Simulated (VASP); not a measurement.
# AgCl (Fm-3m) in VASP: relaxation of cell and atoms with r2SCAN

Aim: the relaxation of cell and atoms of AgCl with r2SCAN.

All numbers are computed with VASP 6.6.1; they aren't measurements. Logs are shortened: lines on timing, memory, paths and dates and some standing lists are left out, and cuts for length are marked.

## (1) The cell of the first run

Symmetry: Fm-3m, No. 225, cubic system. The conventional cell has a = 5.545 Å, b = 5.545 Å, c = 5.545 Å, α = 90.00°, β = 90.00°, γ = 90.00°. Ag (site symmetry m-3m) has 6 Cl at 2.77 Å within 3.7 Å. Within 3.7 Å of Cl (site symmetry m-3m) lie 6 Ag at 2.77 Å.

## (2) Relaxation of cell and atoms, r2SCAN

POSCAR

```
AgCl
1.0
    0.0000000000      2.7726630000      2.7726630000
    2.7726630000      0.0000000000      2.7726630000
    2.7726630000      2.7726630000      0.0000000000
Ag Cl
1 1
Direct
    0.0000000000      0.0000000000      0.0000000000
    0.5000000000      0.5000000000      0.5000000000
```

INCAR.step1

```
SYSTEM = AgCl
PREC = Accurate ; ENCUT = 550
ISMEAR = 0 ; SIGMA = 0.02
LREAL = .False. ; LASPH = .True.
NELM = 120 ; GGA = PE
ALGO = Normal ; EDIFF = 1E-5
LWAVE = .True. ; LCHARG = .False.
GGA_COMPAT = .False. ; IBRION = 2
ISIF = 3 ; EDIFFG = -0.005
NELMIN = 4 ; NSW = 100
```

INCAR.step2

```
SYSTEM = AgCl
PREC = Accurate ; ENCUT = 550
EDIFF = 1E-7 ; ISMEAR = 0
SIGMA = 0.02 ; LREAL = .False.
LASPH = .True. ; NELM = 120
ALGO = Normal ; ISIF = 3
LWAVE = .False. ; LCHARG = .False.
METAGGA = R2SCAN ; LMIXTAU = .True.
IBRION = 2 ; NSW = 70
EDIFFG = -0.02 ; ISTART = 1
GGA_COMPAT = .False. ; NELMIN = 4
```

KPOINTS

```
Automatic mesh
0
Gamma
  8 8 8
  0 0 0
```

Potentials or basis: VASP PAW PBE potentials, release 64 (Ag, Cl).

The run is started by

```sh
> cat potpaw_PBE.64/Ag/POTCAR potpaw_PBE.64/Cl/POTCAR > POTCAR
> cp INCAR.step1 INCAR
> mpirun -np 1 vasp_std > vasp.out
> cp INCAR.step2 INCAR
> mpirun -np 1 vasp_std > vasp.out
```

OUTCAR:

```text
SYSTEM = AgCl
   PREC = Accurate
   ENCUT = 550
   EDIFF = 1E-7
   ISMEAR = 0
   LREAL = .False.
   LASPH = .True.
   NELM = 120
   ISIF = 3
   METAGGA = R2SCAN
   IBRION = 2
   NSW = 70
   EDIFFG = -0.02
   ISTART = 1
   NELMIN = 4

 ion  position               nearest neighbor table
   1  0.000  0.000  0.000-   2 2.77   2 2.77   2 2.77   2 2.77   2 2.77   2 2.77
   2  0.500  0.500  0.500-   1 2.77   1 2.77   1 2.77   1 2.77   1 2.77   1 2.77

  LATTYP: Found a face centered cubic cell.
 ALAT       =     5.5453260000

  Lattice vectors:

 A1 = (   0.0000000000,   2.7726630000,   2.7726630000)
 A2 = (   2.7726630000,   0.0000000000,   2.7726630000)
 A3 = (   2.7726630000,   2.7726630000,   0.0000000000)

Analysis of symmetry for initial positions (statically):
=====================================================================
 Subroutine PRICEL returns:
 Original cell was already a primitive cell.

 Routine SETGRP: Setting up the symmetry group for a
 face centered cubic supercell.

 Subroutine GETGRP returns: Found 48 space group operations
 (whereof 48 operations were pure point group operations)
 out of a pool of 48 trial point group operations.

The static configuration has the point symmetry O_h .

Analysis of symmetry for dynamics (positions and initial velocities):
=====================================================================
 Subroutine PRICEL returns:
 Original cell was already a primitive cell.

 Routine SETGRP: Setting up the symmetry group for a
 face centered cubic supercell.

 Subroutine GETGRP returns: Found 48 space group operations
 (whereof 48 operations were pure point group operations)
 out of a pool of 48 trial point group operations.

The dynamic configuration has the point symmetry O_h .

 Subroutine INISYM returns: Found 48 space group operations
 (whereof 48 operations are pure point group operations),
 and found     1 'primitive' translations

----------------------------------------------------------------------------------------

                                     Primitive cell

  volume of cell :      42.6306

  direct lattice vectors                    reciprocal lattice vectors
     0.000000000  2.772663000  2.772663000    -0.180332049  0.180332049  0.180332049
     2.772663000  0.000000000  2.772663000     0.180332049 -0.180332049  0.180332049
     2.772663000  2.772663000  0.000000000     0.180332049  0.180332049 -0.180332049

  length of vectors
     3.921137618  3.921137618  3.921137618     0.312344271  0.312344271  0.312344271

  position of ions in fractional coordinates (direct lattice)
     0.000000000  0.000000000  0.000000000
     0.500000000  0.500000000  0.500000000

  ion indices of the primitive-cell ions
   primitive index   ion index
                 1           1
                 2           2

----------------------------------------------------------------------------------------

 KPOINTS: Automatic mesh

Automatic generation of k-mesh.
 Grid dimensions read from file:
 generate k-points for:    8    8    8

 Generating k-lattice:

  Cartesian coordinates                     Fractional coordinates (reciprocal lattice)
    -0.022541506  0.022541506  0.022541506     0.125000000  0.000000000  0.000000000
     0.022541506 -0.022541506  0.022541506     0.000000000  0.125000000  0.000000000
     0.022541506  0.022541506 -0.022541506     0.000000000  0.000000000  0.125000000

  Length of vectors
     0.039043034  0.039043034  0.039043034

  Shift w.r.t. Gamma in fractional coordinates (k-lattice)
     0.000000000  0.000000000  0.000000000

 Subroutine IBZKPT returns following result:
 ===========================================

 Found     29 irreducible k-points:

 Following reciprocal coordinates:
            Coordinates               Weight
  0.000000  0.000000  0.000000      1.000000
  0.125000  0.000000  0.000000      8.000000
  0.250000  0.000000  0.000000      8.000000
  0.375000  0.000000  0.000000      8.000000
  0.500000  0.000000  0.000000      4.000000
  0.125000  0.125000  0.000000      6.000000
[... 16 lines left out ...]
  0.500000  0.250000  0.125000     48.000000
 -0.375000  0.250000  0.125000     24.000000
 [... further k-points ...]
   k-points           NKPTS =     29   k-points in BZ     NKDIM =     29   number of bands    NBANDS=     13
   number of dos      NEDOS =    301   number of ions     NIONS =      2
   total plane-waves  NPLWV =  27000
   dimension x,y,z NGX =    30 NGY =   30 NGZ =   30
   dimension x,y,z NGXF=    60 NGYF=   60 NGZF=   60
   ions per type =               1   1
   NGX,Y,Z   is equivalent  to a cutoff of  12.72, 12.72, 12.72 a.u.
   NGXF,Y,Z  is equivalent  to a cutoff of  25.44, 25.44, 25.44 a.u.
 SYSTEM =  AgCl
   PREC   = accura    normal or accurate (medium, high low for compatibility)
   ISTART =      1    job   : 0-new  1-cont  2-samecut
   ICHARG =      0    charge: 1-file 2-atom 10-const
   ISPIN  =      1    spin polarized calculation?
   LNONCOLLINEAR =      F non collinear calculations
   LSORBIT =      F    spin-orbit coupling
   LASPH  =      T    aspherical Exc in radial PAW
   ENCUT  =  550.0 eV  40.42 Ry    6.36 a.u.   7.50  7.50  7.50*2*pi/ulx,y,z
   NELM   =    120;   NELMIN=  4; NELMDL=  0     # of ELM steps
   EDIFF  = 0.1E-06   stopping-criterion for ELM
   LREAL  =      F    real-space projection
   EDIFFG = -.2E-01   stopping-criterion for IOM
   NSW    =     70    number of steps for IOM
   IBRION =      2    ionic relax: 0-MD 1-quasi-New 2-CG
   NFREE  =      1    steps in history (QN), initial steepest desc. (CG)
   ISIF   =      3    stress and relaxation
   ISYM   =      2    0-nonsym 1-usesym 2-fastsym
   POTIM  = 0.5000    time-step for ionic-motion
   TEBEG  =    0.0;   TEEND  =   0.0 temperature during run
   PSTRESS=    0.0 pullay stress
   NELECT =      18.0000    total number of electrons
   NUPDOWN=      -1.0000    fix difference up-down
   EMIN   =  10.00;   EMAX   =-10.00  energy-range for DOS
   EFERMI =   0.00;   METHOD = LEGACY
   ISMEAR =     0;   SIGMA  =   0.02  broadening in eV -4-tet -1-fermi 0-gaus
   EFERMI_NEDOS =   21; number of points for ismear=-14 and -15
   IALGO  =     38    algorithm
   IMIX   =      4    mixing-type and parameters
     AMIX     =   0.40;   BMIX     =  1.00
     AMIX_MAG =   1.60;   BMIX_MAG =  1.00
  volume/ion in A,a.u.               =      21.32       143.84
  Fermi-wavevector in a.u.,A,eV,Ry     =   1.228170  2.320905 20.523058  1.508402
  Thomas-Fermi vector in A             =   2.363106
   LORBIT       =      0    0 simple, 1 ext, 2 COOP (PROOUT), +10 PAW based schemes
   METAGGA = R2SCAN    functional components
   LHFCALC =     F    Hartree Fock is set to
   AEXX    =    0.0000 exact exchange contribution
   IVDW    =     0    specifies the selected vdW correction
   LEPSILON=     F    determine dielectric tensor
   LRPA    =     F    only Hartree local field effects (RPA)
 conjugate gradient relaxation of ions
 non-spin polarized calculation
 Gauss-broadening in eV      SIGMA  =   0.02
  energy-cutoff  :      550.00
  volume of cell :       42.63
 maximum number of plane-waves:      1283
 NGX is ok and might be reduce to    30

 number of electron      18.0000005 magnetization

 Free energy of the ion-electron system (eV)
  ---------------------------------------------------
  ext. energy  EPLUGINS =         0.00000000
  ---------------------------------------------------
  free energy    TOTEN  =       -28.64333176 eV

  energy without entropy =      -28.64333176  energy(sigma->0) =      -28.64333176

 E-fermi :   3.6796     XC(G=0): -10.5108

 val. band max:        3.5433417107   @ k =   0.5000   0.0000   0.0000
 cond. band min:       4.9663345645   @ k =   0.0000   0.0000   0.0000
 fundamental gap:      1.4229928538
 Fermi energy:         3.6795974594

 k-point     1 :       0.0000    0.0000    0.0000
  band No.  band energies     occupation
      1     -12.2732      2.00000
      2       1.0963      2.00000
      3       1.0963      2.00000
      4       1.0963      2.00000
      5       1.1091      2.00000
      6       1.1091      2.00000
      7       1.1091      2.00000
      8       1.1601      2.00000
      9       1.1601      2.00000
     10       4.9663      0.00000
     11      14.8814      0.00000
     12      14.8814      0.00000
     13      14.8814      0.00000

 k-point     2 :       0.1250    0.0000    0.0000
  band No.  band energies     occupation
      1     -12.2136      2.00000
      2       0.3153      2.00000
      3       0.3734      2.00000
      4       0.3734      2.00000
      5       1.1637      2.00000
      6       1.1637      2.00000
      7       1.3820      2.00000
      8       1.9503      2.00000
      9       1.9503      2.00000
     10       5.6531      0.00000
     11      13.5025      0.00000
     12      14.6106      0.00000
     13      14.6106      0.00000

 k-point     3 :       0.2500    0.0000    0.0000
  band No.  band energies     occupation
      1     -12.0639      2.00000
      2      -0.7185      2.00000
      3      -0.2205      2.00000
      4      -0.2205      2.00000
      5       1.2877      2.00000
      6       1.2877      2.00000
      7       1.5496      2.00000
      8       2.7302      2.00000
      9       2.7302      2.00000
     10       6.9752      0.00000
     11      11.8609      0.00000
     12      13.3519      0.00000
     13      13.3519      0.00000

 k-point     4 :       0.3750    0.0000    0.0000
  band No.  band energies     occupation
      1     -11.9052      2.00000
      2      -1.5049      2.00000
      3      -0.5989      2.00000
      4      -0.5989      2.00000
      5       1.4163      2.00000
      6       1.4163      2.00000
      7       1.7136      2.00000
      8       3.3178      2.00000
      9       3.3178      2.00000
     10       7.9893      0.00000
     11      10.8893      0.00000
     12      12.2341      0.00000
     13      12.2341      0.00000

 k-point     5 :       0.5000    0.0000    0.0000
  band No.  band energies     occupation
      1     -11.8365      2.00000
      2      -1.7945      2.00000
      3      -0.7287      2.00000
      4      -0.7287      2.00000
      5       1.4711      2.00000
      6       1.4711      2.00000
      7       1.7898      2.00000
      8       3.5433      2.00000
      9       3.5433      2.00000
     10       8.2481      0.00000
     11      10.7087      0.00000
     12      11.8153      0.00000
     13      11.8153      0.00000
[... 257 lines left out ...]
 k-point    22 :       0.3750    0.2500    0.1250
  band No.  band energies     occupation
      1     -11.9728      2.00000
      2      -1.1176      2.00000
      3      -0.3074      2.00000
      4       0.0711      2.00000
      5       1.1961      2.00000
      6       1.4087      2.00000
      7       1.7922      2.00000
      8       1.8527      2.00000
      9       2.9843      2.00000
     10       7.8946      0.00000
     11      11.1272      0.00000
     12      12.1440      0.00000
     13      13.6231      0.00000

 k-point    23 :       0.5000    0.2500    0.1250
  band No.  band energies     occupation
      1     -11.8597      2.00000
      2      -1.3228      2.00000
      3      -0.6103      2.00000
      4      -0.3441      2.00000
      5       1.3184      2.00000
      6       1.4814      2.00000
      7       1.7338      2.00000
      8       2.2478      2.00000
      9       3.1692      2.00000
     10       8.6665      0.00000
     11      10.2062      0.00000
     12      11.9849      0.00000
     13      13.0221      0.00000

 k-point    24 :      -0.3750    0.2500    0.1250
  band No.  band energies     occupation
      1     -11.8116      2.00000
      2      -1.3808      2.00000
      3      -0.6585      2.00000
      4      -0.6141      2.00000
      5       1.4078      2.00000
      6       1.4728      2.00000
      7       1.7239      2.00000
      8       2.5688      2.00000
      9       3.0689      2.00000
     10       9.0832      0.00000
     11       9.7064      0.00000
     12      12.1705      0.00000
     13      12.7220      0.00000

 [... further k-points ...]
[... 5 lines left out ...]
  --------------------------------------------------------------------------------------
  -------------------------------------------------------------------------------------
  Total       -0.0207261     -0.0207261     -0.0207261      0.0000000      0.0000000      0.0000000
  in kB       -0.7789463     -0.7789463     -0.7789463      0.0000000      0.0000000      0.0000000
  external PRESSURE =      -0.7789463 kB  Pullay stress =       0.0000000 kB

 VOLUME and BASIS-vectors are now :
 -----------------------------------------------------------------------------
  energy-cutoff  :      550.00
  volume of cell :       42.63
      direct lattice vectors                 reciprocal lattice vectors
     0.000000000  2.772663000  2.772663000    -0.180332049  0.180332049  0.180332049
     2.772663000  0.000000000  2.772663000     0.180332049 -0.180332049  0.180332049
     2.772663000  2.772663000  0.000000000     0.180332049  0.180332049 -0.180332049

 POSITION                                       TOTAL-FORCE (eV/Angst)
 -----------------------------------------------------------------------------------
      0.00000      0.00000      0.00000         0.000000      0.000000      0.000000
      2.77266      2.77266      2.77266        -0.000000     -0.000000     -0.000000
 -----------------------------------------------------------------------------------
    total drift:                               -0.000000      0.000000      0.000000

  FREE ENERGIE OF THE ION-ELECTRON SYSTEM (eV)
  ---------------------------------------------------
  free  energy   TOTEN  =       -28.6433317613 eV

  energy  without entropy=      -28.6433317613  energy(sigma->0) =      -28.64333176

 reached required accuracy - stopping structural energy minimisation
```

It took 2.2 min on 1 thread of Intel Xeon 8481C, shared host; peak memory 0.18 GiB.

What came out:

| Item | Value |
| --- | --- |
| Free energy | -28.6433 eV |
| Pressure after relaxing | -0.1 GPa |
| Band gap on the k mesh | 1.42 eV (least direct gap 3.70 eV) |

Final structure:
```yaml
crystal:
  lattice:
    - [0.00000, 2.77266, 2.77266]
    - [2.77266, 0.00000, 2.77266]
    - [2.77266, 2.77266, 0.00000]
  atoms:
    - { symbol: Ag, position: [0.00000, 0.00000, 0.00000] }
    - { symbol: Cl, position: [0.50000, 0.50000, 0.50000] }
```

Levels at points of the mesh, in eV from the valence-band top:
```
           k point  band 6  band 7  band 8  band 9  band 10  band 11  band 12  band 13
(0.00, 0.00, 0.00)   -2.43   -2.43   -2.38   -2.38     1.42    11.34    11.34    11.34
(0.50, 0.00, 0.00)   -2.07   -1.75    0.00    0.00     4.70     7.17     8.27     8.27
(0.50, 0.50, 0.00)   -2.20   -1.96   -1.96   -1.84     2.93     8.35     9.24    12.35
```

Caveat: the relaxation stopped at its first step, so nothing moved; the PAW data sets were made with another functional, which shifts forces and pressure a little.
